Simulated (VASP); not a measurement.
# Ta6N6O (a cell with a defect) in VASP: single point with PBEsol

Aim: the single point of Ta6N6O (a cell with a defect) with PBEsol.

Program: VASP 6.6.1. These are calculated values, not measurements. Logs are shortened: lines on timing, memory, paths and dates and some standing lists are left out, and cuts for length are marked.

### 1 The cell of the first run

The cell holds a defect, 13 atoms: a = 5.178 Å, b = 5.178 Å, c = 5.792 Å, α = 90.00°, β = 90.00°, γ = 120.00°.

### 2 Single point, PBEsol

INCAR reads:

```
SYSTEM = Ta6N6O
PREC = Accurate
ENCUT = 520
EDIFF = 1E-6
ISMEAR = 1
SIGMA = 0.1
LREAL = .False.
LASPH = .True.
NELM = 120
ALGO = Normal
ISIF = 2
LWAVE = .False.
LCHARG = .True.
GGA = PS
LELF = .True.
LVHAR = .True.
NBANDS = 63
GGA_COMPAT = .False.
```

KPOINTS reads:

```
regular mesh
0
Gamma
  4 4 3
  0 0 0
```

POSCAR reads:

```
Ta6N6O
1.0
    5.1783381800     -0.0000000300      0.0000000000
   -2.5891690600      4.4845724200      0.0000000000
    0.0000000000      0.0000000000      5.7917586500
Ta N O
6 6 1
Direct
    0.0020246914      0.0098968187     -0.0113409422
    0.3419597667      0.6625084249      0.2486073897
    0.6620649459      0.3225618597      0.2486161954
    0.0019975676      0.0098796487      0.5085643546
    0.3315588211      0.6695162278      0.7486133767
    0.6724651425      0.3399704314      0.7486171752
    0.4048510309      0.0100208020     -0.0084029745
    0.5991890405      0.6072034885     -0.0084204130
    0.0020137123      0.3937775633     -0.0047552051
    0.4048500216      0.0100230318      0.5056403723
    0.5991565469      0.6071666957      0.5056218978
    0.0020110189      0.3937849219      0.5019934662
    0.0020148778     -0.2477112411      0.2486146414
```

Potentials or basis: VASP PAW PBE potentials, release 64 (Ta_pv, N, O).

The run is started by

```bash
$ cat potpaw_PBE.64/Ta_pv/POTCAR potpaw_PBE.64/N/POTCAR potpaw_PBE.64/O/POTCAR > POTCAR
$ mpirun -np 1 vasp_std > vasp.out
```

OUTCAR:

```text
SYSTEM = Ta6N6O
   PREC = Accurate
   ENCUT = 520
   EDIFF = 1E-6
   ISMEAR = 1
   LREAL = .False.
   LASPH = .True.
   NELM = 120
   ISIF = 2
   GGA = PS

 ion  position               nearest neighbor table
   1  0.002  0.010  0.989-   9 1.99  13 2.01   8 2.09   7 2.09   4 2.78   4 3.01   5 3.27   6 3.27
                             2 3.29   3 3.29   5 3.31   6 3.31   6 3.31   5 3.31   3 3.32   2 3.32
   2  0.342  0.663  0.249-  13 2.03  11 2.11   8 2.11   9 2.18  12 2.18   7 2.23  10 2.23   5 2.90
                             5 2.90   3 2.96   3 2.96   3 3.05   1 3.29   4 3.29   4 3.32   1 3.32
   3  0.662  0.323  0.249-  13 2.03   7 2.11  10 2.11   9 2.18  12 2.18  11 2.23   8 2.23   6 2.90
                             6 2.90   2 2.96   2 2.96   2 3.05   4 3.29   1 3.29   1 3.32   4 3.32
   4  0.002  0.010  0.509-  12 1.99  13 2.01  11 2.09  10 2.09   1 2.78   1 3.01   6 3.27   5 3.27
                             3 3.29   2 3.29   6 3.31   5 3.31   5 3.31   6 3.31   2 3.32   3 3.32
   5  0.332  0.670  0.749-   8 2.11  11 2.11  12 2.13   9 2.13  10 2.14   7 2.14   2 2.90   2 2.90
                             6 2.96   6 3.01   6 3.01   1 3.27   4 3.27   1 3.31   4 3.31   4 3.31
   6  0.672  0.340  0.749-  10 2.11   7 2.11  12 2.13   9 2.13   8 2.14  11 2.14   3 2.90   3 2.90
                             5 2.96   5 3.01   5 3.01   4 3.27   1 3.27   4 3.31   1 3.31   1 3.31
   7  0.405  0.010  0.992-   1 2.09   6 2.11   3 2.11   5 2.14   2 2.23
   8  0.599  0.607  0.992-   1 2.09   5 2.11   2 2.11   6 2.14   3 2.23
   9  0.002  0.394  0.995-   1 1.99   6 2.13   5 2.13   2 2.18   3 2.18
  10  0.405  0.010  0.506-   4 2.09   6 2.11   3 2.11   5 2.14   2 2.23
  11  0.599  0.607  0.506-   4 2.09   5 2.11   2 2.11   6 2.14   3 2.23
  12  0.002  0.394  0.502-   4 1.99   5 2.13   6 2.13   3 2.18   2 2.18
  13  0.002  0.752  0.249-   4 2.01   1 2.01   2 2.03   3 2.03

  LATTYP: Found a hexagonal cell.
 ALAT       =     5.1783381800
 C/A-ratio  =     1.1184589435

  Lattice vectors:

 A1 = (   5.1783381800,  -0.0000000300,   0.0000000000)
 A2 = (  -2.5891690600,   4.4845724200,   0.0000000000)
 A3 = (   0.0000000000,   0.0000000000,   5.7917586500)

Analysis of symmetry for initial positions (statically):
=====================================================================
 Subroutine PRICEL returns:
 Original cell was already a primitive cell.

 Routine SETGRP: Setting up the symmetry group for a
 hexagonal supercell.

 Subroutine GETGRP returns: Found  1 space group operations
 (whereof  1 operations were pure point group operations)
 out of a pool of 24 trial point group operations.

The static configuration has the point symmetry C_1 .

Analysis of symmetry for dynamics (positions and initial velocities):
=====================================================================
 Subroutine PRICEL returns:
 Original cell was already a primitive cell.

 Routine SETGRP: Setting up the symmetry group for a
 hexagonal supercell.

 Subroutine GETGRP returns: Found  1 space group operations
 (whereof  1 operations were pure point group operations)
 out of a pool of 24 trial point group operations.

The dynamic configuration has the point symmetry C_1 .

 Subroutine INISYM returns: Found  1 space group operations
 (whereof  1 operations are pure point group operations),
 and found     1 'primitive' translations

----------------------------------------------------------------------------------------

                                     Primitive cell

  volume of cell :     134.4999

  direct lattice vectors                    reciprocal lattice vectors
     5.178338180 -0.000000030  0.000000000     0.193112147  0.111493349  0.000000000
    -2.589169060  4.484572420  0.000000000     0.000000001  0.222986700  0.000000000
     0.000000000  0.000000000  5.791758650     0.000000000  0.000000000  0.172659128

  length of vectors
     5.178338180  5.178338171  5.791758650     0.222986699  0.222986700  0.172659128

  position of ions in fractional coordinates (direct lattice)
     0.002024691  0.009896819  0.988659058
     0.341959767  0.662508425  0.248607390
     0.662064946  0.322561860  0.248616195
     0.001997568  0.009879649  0.508564355
     0.331558821  0.669516228  0.748613377
     0.672465143  0.339970431  0.748617175
     0.404851031  0.010020802  0.991597025
     0.599189041  0.607203488  0.991579587
     0.002013712  0.393777563  0.995244795
     0.404850022  0.010023032  0.505640372
     0.599156547  0.607166696  0.505621898
     0.002011019  0.393784922  0.501993466
[... 35 lines left out ...]

  Shift w.r.t. Gamma in fractional coordinates (k-lattice)
     0.000000000  0.000000000  0.000000000

 Subroutine IBZKPT returns following result:
 ===========================================

 Found     26 irreducible k-points:

 Following reciprocal coordinates:
            Coordinates               Weight
  0.000000  0.000000  0.000000      1.000000
  0.250000  0.000000  0.000000      2.000000
  0.000000  0.250000  0.000000      2.000000
 -0.250000  0.250000  0.000000      2.000000
  0.500000  0.000000  0.000000      1.000000
  0.000000  0.500000  0.000000      1.000000
[... 16 lines left out ...]
  0.500000  0.250000  0.333333      2.000000
 -0.250000 -0.250000  0.333333      2.000000
 [... further k-points ...]
   k-points           NKPTS =     26   k-points in BZ     NKDIM =     26   number of bands    NBANDS=     63
   number of dos      NEDOS =    301   number of ions     NIONS =     13
   total plane-waves  NPLWV =  76800
   dimension x,y,z NGX =    40 NGY =   40 NGZ =   48
   dimension x,y,z NGXF=    80 NGYF=   80 NGZF=   96
   ions per type =               6   6   1
   NGX,Y,Z   is equivalent  to a cutoff of  12.84, 12.84, 13.78 a.u.
   NGXF,Y,Z  is equivalent  to a cutoff of  25.68, 25.68, 27.56 a.u.
 SYSTEM =  Ta6N6O
   PREC   = accura    normal or accurate (medium, high low for compatibility)
   ISTART =      0    job   : 0-new  1-cont  2-samecut
   ICHARG =      2    charge: 1-file 2-atom 10-const
   ISPIN  =      1    spin polarized calculation?
   LNONCOLLINEAR =      F non collinear calculations
   LSORBIT =      F    spin-orbit coupling
   LASPH  =      T    aspherical Exc in radial PAW
   ENCUT  =  520.0 eV  38.22 Ry    6.18 a.u.   9.63  9.63 10.77*2*pi/ulx,y,z
   NELM   =    120;   NELMIN=  2; NELMDL= -5     # of ELM steps
   EDIFF  = 0.1E-05   stopping-criterion for ELM
   LREAL  =      F    real-space projection
   EDIFFG = 0.1E-04   stopping-criterion for IOM
   NSW    =      0    number of steps for IOM
   IBRION =     -1    ionic relax: 0-MD 1-quasi-New 2-CG
   NFREE  =      0    steps in history (QN), initial steepest desc. (CG)
   ISIF   =      2    stress and relaxation
   ISYM   =      2    0-nonsym 1-usesym 2-fastsym
   POTIM  = 0.5000    time-step for ionic-motion
   TEBEG  =    0.0;   TEEND  =   0.0 temperature during run
   PSTRESS=    0.0 pullay stress
   NELECT =     102.0000    total number of electrons
   NUPDOWN=      -1.0000    fix difference up-down
   EMIN   =  10.00;   EMAX   =-10.00  energy-range for DOS
   EFERMI =   0.00;   METHOD = LEGACY
   ISMEAR =     1;   SIGMA  =   0.10  broadening in eV -4-tet -1-fermi 0-gaus
   EFERMI_NEDOS =   21; number of points for ismear=-14 and -15
   IALGO  =     38    algorithm
   IMIX   =      4    mixing-type and parameters
     AMIX     =   0.40;   BMIX     =  1.00
     AMIX_MAG =   1.60;   BMIX_MAG =  1.00
  volume/ion in A,a.u.               =      10.35        69.82
  Fermi-wavevector in a.u.,A,eV,Ry     =   1.492912  2.821195 30.324484  2.228787
  Thomas-Fermi vector in A             =   2.605380
   LORBIT       =      0    0 simple, 1 ext, 2 COOP (PROOUT), +10 PAW based schemes
   GGA     = PS    functional components
   LHFCALC =     F    Hartree Fock is set to
   AEXX    =    0.0000 exact exchange contribution
   IVDW    =     0    specifies the selected vdW correction
   LEPSILON=     F    determine dielectric tensor
   LRPA    =     F    only Hartree local field effects (RPA)
 non-spin polarized calculation
 Methfessel and Paxton  Order N= 1 SIGMA  =   0.10
  energy-cutoff  :      520.00
  volume of cell :      134.50
 maximum number of plane-waves:      3657
 NGX is ok and might be reduce to    40

 number of electron     102.0000003 magnetization

 Free energy of the ion-electron system (eV)
  ---------------------------------------------------
  ext. energy  EPLUGINS =         0.00000000
  ---------------------------------------------------
  free energy    TOTEN  =      -150.25031994 eV

  energy without entropy =     -150.25071094  energy(sigma->0) =     -150.25045027

 E-fermi :   8.5227     XC(G=0): -13.4823

 val. band max:        8.4360910682   @ k =   0.2500   0.0000   0.0000
 cond. band min:       8.7344162168   @ k =   0.0000   0.0000   0.3333
 fundamental gap:      0.2983251486
 Fermi energy:         8.5227483673

 k-point     1 :       0.0000    0.0000    0.0000
  band No.  band energies     occupation
      1     -27.8571      2.00000
      2     -27.6704      2.00000
      3     -27.6557      2.00000
      4     -27.6125      2.00000
      5     -27.3114      2.00000
      6     -27.2493      2.00000
[... 1573 lines left out ...]
     62      11.9555      0.00000
     63      12.1295      0.00000

 [... further k-points ...]

------------------------ aborting loop because EDIFF is reached ----------------------------------------

  FORCE on cell =-STRESS in cart. coord.  units (eV):
  Direction    XX          YY          ZZ          XY          YZ          ZX
  --------------------------------------------------------------------------------------
  -------------------------------------------------------------------------------------
  Total       11.5837708     13.2128572     13.6472724     -1.4112232      0.0004337      0.0002625
  in kB      137.9871458    157.3930020    162.5678038    -16.8106452      0.0051666      0.0031269
  external PRESSURE =     152.6493172 kB  Pullay stress =       0.0000000 kB

 VOLUME and BASIS-vectors are now :
 -----------------------------------------------------------------------------
  energy-cutoff  :      520.00
  volume of cell :      134.50
      direct lattice vectors                 reciprocal lattice vectors
     5.178338180 -0.000000030  0.000000000     0.193112147  0.111493349  0.000000000
    -2.589169060  4.484572420  0.000000000     0.000000001  0.222986700  0.000000000
     0.000000000  0.000000000  5.791758650     0.000000000  0.000000000  0.172659128

 POSITION                                       TOTAL-FORCE (eV/Angst)
 -----------------------------------------------------------------------------------
     -0.01514      0.04438      5.72607        -0.008057      0.012236     -0.069467
      0.05544      2.97107      1.43987         0.066634     -0.008373      0.000843
      2.59323      1.44655      1.43993        -0.026001     -0.061946     -0.000143
     -0.01524      0.04431      2.94548        -0.006855      0.014130      0.069947
     -0.01657      3.00249      4.33579        -0.016439      0.001383     -0.000565
      2.60201      1.52462      4.33581         0.006966      0.014718     -0.000591
      2.07051      0.04494      5.74309        -0.004144     -0.008899      0.000903
      1.53065      2.72305      5.74299         0.010226     -0.002071      0.002579
     -1.00913      1.76592      5.76422        -0.015475      0.027087      0.011344
      2.07050      0.04495      2.92855        -0.004972     -0.009724     -0.001828
      1.53058      2.72288      2.92844         0.011009      0.000065     -0.000131
     -1.00916      1.76596      2.90743        -0.015027      0.025421     -0.012386
     -1.93737      3.37369      1.43992         0.002135     -0.004027     -0.000502
 -----------------------------------------------------------------------------------
    total drift:                                0.000382     -0.000204      0.000194

  FREE ENERGIE OF THE ION-ELECTRON SYSTEM (eV)
  ---------------------------------------------------
  free  energy   TOTEN  =      -150.2503199422 eV

  energy  without entropy=     -150.2507109401  energy(sigma->0) =     -150.25045027
```

Wall time 7.7 min (1 thread of Oxide Virtual Turin-like, shared host); peak memory 0.32 GiB.

What came out:

```yaml
Free_energy: -150.2503 eV
Pressure: 15.3 GPa
Largest_force: 0.072 eV/Å
Band_gap_on_the_k_mesh: 0.30 eV
```

Forces in eV/Å, atoms in the order of the input:
```
Ta  -0.008  0.012 -0.069
Ta   0.067 -0.008  0.001
Ta  -0.026 -0.062  0.000
Ta  -0.007  0.014  0.070
Ta  -0.016  0.001 -0.001
Ta   0.007  0.015 -0.001
N   -0.004 -0.009  0.001
N    0.010 -0.002  0.003
N   -0.015  0.027  0.011
N   -0.005 -0.010 -0.002
N    0.011  0.000  0.000
N   -0.015  0.025 -0.012
O    0.002 -0.004 -0.001
```

Stress tensor (GPa, compression positive):
```
13.80 -1.68  0.00
-1.68 15.74  0.00
 0.00  0.00 16.26
```

Caveat: the PAW data sets were made with another functional, which shifts forces and pressure a little; spin-orbit coupling is left out, which moves the levels of the heavy elements.
